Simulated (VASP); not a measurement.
# W (Fm-3m) in VASP: further runs

Runs on W. Level: PBE. Tasks: single point.

Everything below comes from runs of VASP 6.6.1. Logs are shortened: lines on timing, memory, paths and dates and some standing lists are left out, and cuts for length are marked.

## (1) The cell of the first run

Symmetry: Fm-3m, No. 225, cubic system. Conventional cell: a = 3.955 Å, b = 3.955 Å, c = 3.955 Å, α = 90.00°, β = 90.00°, γ = 90.00°. Within 3.7 Å of W (site symmetry m-3m) lie 12 W at 2.80 Å.

## (2) Single point, PBE (volume scaled by 0.9405)

File INCAR:

```
  ALGO = Normal
  EDIFF = 1E-7
  ENCUT = 520
  GGA = PE
  ISIF = 2
  ISMEAR = -1
  LASPH = T
  LCHARG = T
  LELF = T
  LREAL = F
  LVHAR = T
  LWAVE = F
  NBANDS = 13
  NELM = 60
  PREC = Accurate
  SIGMA = 0.05
```

File KPOINTS:

```
k-points
0
Gamma
  16 16 16
```

File POSCAR:

```
W
1.0
    0.0000000000      1.9774598970      1.9774598970
    1.9774598970      0.0000000000      1.9774598970
    1.9774598970      1.9774598970      0.0000000000
W
1
Direct
    0.0000000000      0.0000000000      0.0000000000
```

Potentials or basis: VASP PAW PBE potentials, release 64 (W_sv).

Run with:

```console
$ cat potpaw_PBE.64/W_sv/POTCAR > POTCAR
$ mpirun -np 1 vasp_std > vasp.out
```

OUTCAR:

```text
EDIFF = 1E-7
   ENCUT = 520
   GGA = PE
   ISIF = 2
   ISMEAR = -1
   LASPH = T
   LREAL = F
   NELM = 60
   PREC = Accurate

 ion  position               nearest neighbor table
   1  0.000  0.000  0.000-

  LATTYP: Found a face centered cubic cell.
 ALAT       =     3.9549197940

  Lattice vectors:

 A1 = (   0.0000000000,   1.9774598970,   1.9774598970)
 A2 = (   1.9774598970,   0.0000000000,   1.9774598970)
 A3 = (   1.9774598970,   1.9774598970,   0.0000000000)

Analysis of symmetry for initial positions (statically):
=====================================================================
 Subroutine PRICEL returns:
 Original cell was already a primitive cell.

 Routine SETGRP: Setting up the symmetry group for a
 face centered cubic supercell.

 Subroutine GETGRP returns: Found 48 space group operations
 (whereof 48 operations were pure point group operations)
 out of a pool of 48 trial point group operations.

The static configuration has the point symmetry O_h .

Analysis of symmetry for dynamics (positions and initial velocities):
=====================================================================
 Subroutine PRICEL returns:
 Original cell was already a primitive cell.

 Routine SETGRP: Setting up the symmetry group for a
 face centered cubic supercell.

 Subroutine GETGRP returns: Found 48 space group operations
 (whereof 48 operations were pure point group operations)
 out of a pool of 48 trial point group operations.

The dynamic configuration has the point symmetry O_h .

 Subroutine INISYM returns: Found 48 space group operations
 (whereof 48 operations are pure point group operations),
 and found     1 'primitive' translations

----------------------------------------------------------------------------------------

                                     Primitive cell

  volume of cell :      15.4651

  direct lattice vectors                    reciprocal lattice vectors
     0.000000000  1.977459897  1.977459897    -0.252849628  0.252849628  0.252849628
     1.977459897  0.000000000  1.977459897     0.252849628 -0.252849628  0.252849628
     1.977459897  1.977459897  0.000000000     0.252849628  0.252849628 -0.252849628

  length of vectors
     2.796550605  2.796550605  2.796550605     0.437948403  0.437948403  0.437948403

  position of ions in fractional coordinates (direct lattice)
     0.000000000  0.000000000  0.000000000

  ion indices of the primitive-cell ions
   primitive index   ion index
                 1           1

----------------------------------------------------------------------------------------

 KPOINTS: k-points

Automatic generation of k-mesh.
 Grid dimensions read from file:
 generate k-points for:   16   16   16

 Generating k-lattice:

  Cartesian coordinates                     Fractional coordinates (reciprocal lattice)
    -0.015803102  0.015803102  0.015803102     0.062500000  0.000000000  0.000000000
     0.015803102 -0.015803102  0.015803102     0.000000000  0.062500000  0.000000000
     0.015803102  0.015803102 -0.015803102     0.000000000  0.000000000  0.062500000

  Length of vectors
     0.027371775  0.027371775  0.027371775

  Shift w.r.t. Gamma in fractional coordinates (k-lattice)
     0.000000000  0.000000000  0.000000000

 Subroutine IBZKPT returns following result:
 ===========================================

 Found    145 irreducible k-points:

 Following reciprocal coordinates:
            Coordinates               Weight
  0.000000  0.000000  0.000000      1.000000
  0.062500  0.000000  0.000000      8.000000
  0.125000  0.000000  0.000000      8.000000
  0.187500  0.000000  0.000000      8.000000
  0.250000  0.000000  0.000000      8.000000
  0.312500  0.000000  0.000000      8.000000
[... 16 lines left out ...]
 -0.125000  0.062500  0.000000     24.000000
 -0.062500  0.062500  0.000000     12.000000
 [... further k-points ...]
   k-points           NKPTS =    145   k-points in BZ     NKDIM =    145   number of bands    NBANDS=     13
   number of dos      NEDOS =    301   number of ions     NIONS =      1
   total plane-waves  NPLWV =  13824
   dimension x,y,z NGX =    24 NGY =   24 NGZ =   24
   dimension x,y,z NGXF=    48 NGYF=   48 NGZF=   48
   ions per type =               1
   NGX,Y,Z   is equivalent  to a cutoff of  14.27, 14.27, 14.27 a.u.
   NGXF,Y,Z  is equivalent  to a cutoff of  28.53, 28.53, 28.53 a.u.
 SYSTEM =  unknown system
   PREC   = accura    normal or accurate (medium, high low for compatibility)
   ISTART =      0    job   : 0-new  1-cont  2-samecut
   ICHARG =      2    charge: 1-file 2-atom 10-const
   ISPIN  =      1    spin polarized calculation?
   LNONCOLLINEAR =      F non collinear calculations
   LSORBIT =      F    spin-orbit coupling
   LASPH  =      T    aspherical Exc in radial PAW
   ENCUT  =  520.0 eV  38.22 Ry    6.18 a.u.   5.20  5.20  5.20*2*pi/ulx,y,z
   NELM   =     60;   NELMIN=  2; NELMDL= -5     # of ELM steps
   EDIFF  = 0.1E-06   stopping-criterion for ELM
   LREAL  =      F    real-space projection
   EDIFFG = 0.1E-05   stopping-criterion for IOM
   NSW    =      0    number of steps for IOM
   IBRION =     -1    ionic relax: 0-MD 1-quasi-New 2-CG
   NFREE  =      0    steps in history (QN), initial steepest desc. (CG)
   ISIF   =      2    stress and relaxation
   ISYM   =      2    0-nonsym 1-usesym 2-fastsym
   POTIM  = 0.5000    time-step for ionic-motion
   TEBEG  =    0.0;   TEEND  =   0.0 temperature during run
   PSTRESS=    0.0 pullay stress
   NELECT =      14.0000    total number of electrons
   NUPDOWN=      -1.0000    fix difference up-down
   EMIN   =  10.00;   EMAX   =-10.00  energy-range for DOS
   EFERMI =   0.00;   METHOD = LEGACY
   ISMEAR =    -1;   SIGMA  =   0.05  broadening in eV -4-tet -1-fermi 0-gaus
   EFERMI_NEDOS =   21; number of points for ismear=-14 and -15
   IALGO  =     38    algorithm
   IMIX   =      4    mixing-type and parameters
     AMIX     =   0.40;   BMIX     =  1.00
     AMIX_MAG =   1.60;   BMIX_MAG =  1.00
  volume/ion in A,a.u.               =      15.47       104.36
  Fermi-wavevector in a.u.,A,eV,Ry     =   1.583677  2.992715 34.123840  2.508031
  Thomas-Fermi vector in A             =   2.683411
   LORBIT       =      0    0 simple, 1 ext, 2 COOP (PROOUT), +10 PAW based schemes
   GGA     = PE    functional components
[... 37 lines left out ...]
     11      24.1787      0.00000
     12      29.6972      0.00000
     13      29.6972      0.00000

 k-point     2 :       0.0625    0.0000    0.0000
  band No.  band energies     occupation
      1     -62.2274      2.00000
      2     -25.8369      2.00000
      3     -25.7865      2.00000
      4     -25.7865      2.00000
      5       2.2094      2.00000
      6      10.5441      2.00000
      7      10.7770      1.99997
      8      10.7770      1.99997
      9      14.0088      0.00000
     10      14.0088      0.00000
     11      24.5532      0.00000
     12      28.9180      0.00000
     13      30.0465      0.00000

 k-point     3 :       0.1250    0.0000    0.0000
  band No.  band energies     occupation
      1     -62.2124      2.00000
      2     -25.9989      2.00000
      3     -25.8069      2.00000
      4     -25.8069      2.00000
      5       2.7359      2.00000
      6      10.1863      2.00000
      7      10.9929      1.99740
      8      10.9929      1.99740
      9      13.8362      0.00000
     10      13.8362      0.00000
     11      25.5024      0.00000
     12      27.6018      0.00000
     13      31.0485      0.00000

 k-point     4 :       0.1875    0.0000    0.0000
  band No.  band energies     occupation
      1     -62.1899      2.00000
      2     -26.2356      2.00000
      3     -25.8373      2.00000
      4     -25.8373      2.00000
      5       3.5116      2.00000
      6       9.8087      2.00000
      7      11.1843      1.88729
      8      11.1843      1.88729
      9      13.8042      0.00000
     10      13.8042      0.00000
     11      25.6108      0.00000
     12      27.6037      0.00000
     13      32.5933      0.00000

 k-point     5 :       0.2500    0.0000    0.0000
  band No.  band energies     occupation
      1     -62.1634      2.00000
      2     -26.5065      2.00000
      3     -25.8730      2.00000
      4     -25.8730      2.00000
      5       4.3550      2.00000
      6       9.6546      2.00000
      7      11.1577      1.93218
      8      11.1577      1.93218
      9      14.1656      0.00000
     10      14.1656      0.00000
     11      24.5603      0.00000
     12      28.7785      0.00000
     13      34.5506      0.00000

 k-point     6 :       0.3125    0.0000    0.0000
  band No.  band energies     occupation
      1     -62.1368      2.00000
      2     -26.7692      2.00000
      3     -25.9083      2.00000
      4     -25.9083      2.00000
      5       5.0027      2.00000
      6       9.9729      2.00000
      7      10.9381      1.99913
      8      10.9381      1.99913
      9      14.9010      0.00000
     10      14.9010      0.00000
     11      23.6325      0.00000
     12      28.3365      0.00000
     13      34.9341      0.00000

 k-point     7 :       0.3750    0.0000    0.0000
  band No.  band energies     occupation
      1     -62.1141      2.00000
      2     -26.9861      2.00000
      3     -25.9380      2.00000
      4     -25.9380      2.00000
      5       5.3071      2.00000
      6      10.6853      1.99999
      7      10.6853      1.99999
      8      10.7946      1.99995
      9      15.7751      0.00000
     10      15.7751      0.00000
     11      22.9682      0.00000
     12      26.3996      0.00000
     13      32.7159      0.00000
[... 193 lines left out ...]
 k-point    20 :      -0.3125    0.0625    0.0000
  band No.  band energies     occupation
      1     -62.1257      2.00000
      2     -26.8407      2.00000
      3     -25.9768      2.00000
      4     -25.9068      2.00000
      5       5.3087      2.00000
      6      10.0255      2.00000
      7      10.7126      1.99999
      8      10.9564      1.99875
      9      14.6300      0.00000
     10      15.9525      0.00000
     11      23.6888      0.00000
     12      27.7247      0.00000
     13      32.6986      0.00000

 k-point    21 :      -0.2500    0.0625    0.0000
  band No.  band energies     occupation
      1     -62.1510      2.00000
      2     -26.5979      2.00000
      3     -25.9431      2.00000
      4     -25.8694      2.00000
      5       4.7636      2.00000
      6       9.5517      2.00000
      7      11.0032      1.99681
      8      11.2259      1.75854
      9      13.7681      0.00000
     10      15.1008      0.00000
     11      24.5602      0.00000
     12      28.9965      0.00000
     13      33.5100      0.00000

 k-point    22 :      -0.1875    0.0625    0.0000
  band No.  band energies     occupation
      1     -62.1776      2.00000
      2     -26.3353      2.00000
      3     -25.9025      2.00000
      4     -25.8338      2.00000
      5       3.9478      2.00000
      6       9.5860      2.00000
      7      11.1890      1.87688
      8      11.3424      0.82962
      9      13.2897      0.00000
     10      14.4557      0.00000
     11      25.6007      0.00000
     12      28.1380      0.00000
     13      32.1905      0.00000

 k-point    23 :      -0.1250    0.0625    0.0000
  band No.  band energies     occupation
      1     -62.2015      2.00000
      2     -26.0941      2.00000
      3     -25.8601      2.00000
      4     -25.8054      2.00000
      5       3.1262      2.00000
      6       9.9149      2.00000
      7      11.1501      1.94145
      8      11.1577      1.93211
      9      13.3549      0.00000
     10      14.1575      0.00000
     11      26.1359      0.00000
     12      27.3044      0.00000
     13      30.8506      0.00000

 k-point    24 :      -0.0625    0.0625    0.0000
  band No.  band energies     occupation
      1     -62.2189      2.00000
      2     -25.9174      2.00000
      3     -25.8193      2.00000
      4     -25.7887      2.00000
      5       2.5092      2.00000
      6      10.3000      2.00000
      7      10.8999      1.99960
      8      10.9507      1.99888
      9      13.6913      0.00000
     10      14.0913      0.00000
     11      25.1411      0.00000
     12      28.2667      0.00000
     13      30.0708      0.00000

 [... further k-points ...]
[... 5 lines left out ...]
  --------------------------------------------------------------------------------------
  -------------------------------------------------------------------------------------
  Total        1.9659774      1.9659774      1.9659774     -0.0000000      0.0000000      0.0000000
  in kB      203.6742182    203.6742182    203.6742182     -0.0000000      0.0000000      0.0000000
  external PRESSURE =     203.6742182 kB  Pullay stress =       0.0000000 kB

 VOLUME and BASIS-vectors are now :
 -----------------------------------------------------------------------------
  energy-cutoff  :      520.00
  volume of cell :       15.47
      direct lattice vectors                 reciprocal lattice vectors
     0.000000000  1.977459897  1.977459897    -0.252849628  0.252849628  0.252849628
     1.977459897  0.000000000  1.977459897     0.252849628 -0.252849628  0.252849628
     1.977459897  1.977459897  0.000000000     0.252849628  0.252849628 -0.252849628

 POSITION                                       TOTAL-FORCE (eV/Angst)
 -----------------------------------------------------------------------------------
      0.00000      0.00000      0.00000         0.000000      0.000000      0.000000
 -----------------------------------------------------------------------------------
    total drift:                               -0.000000     -0.000000     -0.000000

  FREE ENERGIE OF THE ION-ELECTRON SYSTEM (eV)
  ---------------------------------------------------
  free  energy   TOTEN  =       -12.4142456984 eV

  energy  without entropy=      -12.4047848163  energy(sigma->0) =      -12.40951526
```

Run time: 31 s. Hardware: 1 thread of Intel Xeon 8259CL, shared host; peak memory 0.16 GiB.

Results:

| Item | Value |
| --- | --- |
| Free energy | -12.4142 eV |
| Pressure | 20.4 GPa |
| Band gap on the k mesh | zero (band 7 reaches 14.73 eV, above the bottom of band 8 at 10.69 eV) |

Caveat: spin-orbit coupling is left out, which moves the levels of the heavy elements.

## (3) Single point, PBE (volume scaled by 0.97)

File INCAR:

```
PREC = Accurate
ENCUT = 520
EDIFF = 1E-7
ISMEAR = -1
SIGMA = 0.05
LREAL = F
LASPH = T
NELM = 60
ALGO = Normal
ISIF = 2
LWAVE = F
LCHARG = F
GGA = PE
NBANDS = 13
```

File KPOINTS:

```
Automatic mesh
0
Gamma
  16 16 16
```

File POSCAR:

```
W
1.0
    0.0000000000      1.9979226153      1.9979226153
    1.9979226153      0.0000000000      1.9979226153
    1.9979226153      1.9979226153      0.0000000000
W
1
Direct
    0.0000000000      0.0000000000      0.0000000000
```

Potentials or basis: VASP PAW PBE potentials, release 64 (W_sv).

Run with:

```console
$ cat potpaw_PBE.64/W_sv/POTCAR > POTCAR
$ mpirun -np 1 vasp_std > vasp.out
```

Wall time 34 s (1 thread of Intel Xeon 8259CL, shared host); peak memory 0.16 GiB.

Results (log left out):

```yaml
Free_energy: -12.4597 eV
Pressure: 9.7 GPa
Band_gap_on_the_k_mesh: zero (band 7 reaches 14.10 eV, above the bottom of band 8 at 10.29 eV)
```

Levels at points of the mesh, in eV from the Fermi level:
| k point | band 4 | band 5 | band 6 | band 7 | band 8 | band 9 | band 10 | band 11 |
| --- | --- | --- | --- | --- | --- | --- | --- | --- |
| (0.00, 0.00, 0.00) | -37.21 | -9.15 | -0.60 | -0.60 | -0.60 | 2.66 | 2.66 | 12.82 |
| (0.50, 0.00, 0.00) | -37.38 | -5.76 | -0.83 | -0.83 | 0.72 | 5.24 | 5.24 | 10.72 |
| (0.50, 0.50, 0.00) | -37.67 | -5.69 | -4.70 | 3.21 | 5.21 | 6.01 | 6.01 | 11.98 |

Caveat: spin-orbit coupling is left out, which moves the levels of the heavy elements.

## (4) Single point, PBE (volume scaled by 1.03)

File INCAR:

```
PREC = Accurate
ENCUT = 520
EDIFF = 1E-6
ISMEAR = -1
SIGMA = 0.05
LREAL = False
LASPH = True
NELM = 60
ALGO = Normal
ISIF = 2
LWAVE = False
LCHARG = False
GGA = PE
NBANDS = 13
```

File KPOINTS:

```
regular mesh
0
Gamma
  16 16 16
```

File POSCAR:

```
W
1.0
    0.0000000000      2.0382955658      2.0382955658
    2.0382955658      0.0000000000      2.0382955658
    2.0382955658      2.0382955658      0.0000000000
W
1
Direct
    0.0000000000      0.0000000000      0.0000000000
```

Run with:

```console
$ cat potpaw_PBE.64/W_sv/POTCAR > POTCAR
$ mpirun -np 1 vasp_std > vasp.out
```

Wall time 29 s (1 thread of Intel Xeon 8259CL, shared host); peak memory 0.16 GiB.

Results (log left out):

- Free energy: -12.4642 eV
- Pressure: -7.5 GPa
- Band gap on the k mesh: zero (band 7 reaches 12.94 eV, above the bottom of band 8 at 9.54 eV)

Levels at points of the mesh, in eV from the Fermi level:
| k point | band 3 | band 4 | band 5 | band 6 | band 7 | band 8 | band 9 | band 10 | band 11 | band 12 |
| --- | --- | --- | --- | --- | --- | --- | --- | --- | --- | --- |
| (0.00, 0.00, 0.00) | -37.41 | -37.41 | -8.84 | -0.53 | -0.53 | -0.53 | 2.46 | 2.46 | 12.73 | 17.80 |
| (0.50, 0.00, 0.00) | -37.55 | -37.55 | -5.44 | -0.74 | -0.74 | 0.53 | 4.82 | 4.82 | 9.82 | 12.36 |
| (0.50, 0.50, 0.00) | -37.78 | -37.78 | -5.28 | -4.33 | 2.87 | 4.78 | 5.51 | 5.51 | 11.46 | 11.46 |

Caveat: spin-orbit coupling is left out, which moves the levels of the heavy elements.

## (5) Single point, PBE (volume scaled by 1.06)

File INCAR:

```
SYSTEM = W
PREC = Accurate
ENCUT = 520
EDIFF = 1E-6
ISMEAR = -1
SIGMA = 0.05
LREAL = .FALSE.
LASPH = .TRUE.
NELM = 80
ALGO = Normal
ISIF = 2
LWAVE = .FALSE.
LCHARG = .FALSE.
GGA = PE
NBANDS = 13
```

File KPOINTS:

```
regular mesh
0
G
  16 16 16
  0 0 0
```

File POSCAR:

```
W
1.0
    0.0000000000      2.0578957640      2.0578957640
    2.0578957640      0.0000000000      2.0578957640
    2.0578957640      2.0578957640      0.0000000000
W
1
Direct
    0.0000000000      0.0000000000      0.0000000000
```

Run with:

```console
$ cat potpaw_PBE.64/W_sv/POTCAR > POTCAR
$ mpirun -np 1 vasp_std > vasp.out
```

Wall time 32 s (1 thread of Intel Xeon 8259CL, shared host); peak memory 0.16 GiB.

Results (log left out):

| Item | Value |
| --- | --- |
| Free energy | -12.4306 eV |
| Pressure | -14.3 GPa |
| Band gap on the k mesh | zero (band 7 reaches 12.42 eV, above the bottom of band 8 at 9.19 eV) |

Levels at points of the mesh, in eV from the Fermi level:
| k point | band 3 | band 4 | band 5 | band 6 | band 7 | band 8 | band 9 | band 10 | band 11 | band 12 |
| --- | --- | --- | --- | --- | --- | --- | --- | --- | --- | --- |
| (0.00, 0.00, 0.00) | -37.50 | -37.50 | -8.69 | -0.50 | -0.50 | -0.50 | 2.36 | 2.36 | 12.69 | 17.62 |
| (0.50, 0.00, 0.00) | -37.63 | -37.63 | -5.29 | -0.70 | -0.70 | 0.46 | 4.62 | 4.62 | 9.41 | 12.31 |
| (0.50, 0.50, 0.00) | -37.84 | -37.84 | -5.09 | -4.16 | 2.73 | 4.59 | 5.28 | 5.28 | 11.23 | 11.23 |

Caveat: spin-orbit coupling is left out, which moves the levels of the heavy elements.

## (6) Summary

| cell | gap on the mesh (eV) | pressure (GPa) |
| --- | --- | --- |
| a = 2.797 Å, angles 60.0°, 1 atom | none | 20.4 |
| a = 2.825 Å, angles 60.0°, 1 atom | none | 9.7 |
| a = 2.883 Å, angles 60.0°, 1 atom | none | -7.5 |
| a = 2.910 Å, angles 60.0°, 1 atom | none | -14.3 |

Alike in all rows: task single point; level PBE; potentials or basis VASP PAW PBE potentials, release 64 (W_sv); no spin polarisation; k mesh 16 × 16 × 16; cutoff (eV) 520; smearing fermi-dirac 0.05 eV.

Caveats: spin-orbit coupling is left out, which moves the levels of the heavy elements.

Total energies depend on the potentials used, so only differences within one code and one set of settings carry meaning.
